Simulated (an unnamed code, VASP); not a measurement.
# One calculation of YSi2, two programs

```xyz
3
Lattice="3.8500 0.0000 0.0000 -1.9250 3.3342 0.0000 0.0000 0.0000 4.1400" Properties=species:S:1:pos:R:3 pbc="T T T"
Y     1.9074    3.3328    4.1398
Si   -0.0296    2.2827    2.1315
Si    1.9057    1.0904    2.0501
```

Alike in both runs: task single point; functional LDA; k mesh 6 × 6 × 5; occupations methfessel-paxton of order 1, width 0.1 eV; no spin polarisation.

```csv
,VASP,unnamed code
version,VASP 6.6.1,unnamed code
potentials or method,"VASP PAW LDA potentials, release 64 (Y_sv, Si), cutoff 520 eV","plane waves, PAW"
valence electrons in the cell,19,19
```

|  | VASP | unnamed code | unnamed code less VASP |
| --- | --- | --- | --- |
| pressure (GPa) | 5.6 | 5.5 | -0.05 |
| traceless stress, the component that is largest in VASP (GPa) | -9.63 | -9.63 | +0.002 |
| rms of the force components (eV/Å) | 0.633 | 0.632 | -0.0009 |

LDA's correlation is that of Perdew and Zunger in VASP and of Perdew and Wang (1992) in the unnamed code. Atom by atom the forces differ by 0.001 eV/Å (rms over components). The unnamed code's warnings: stress scf threshold loose.
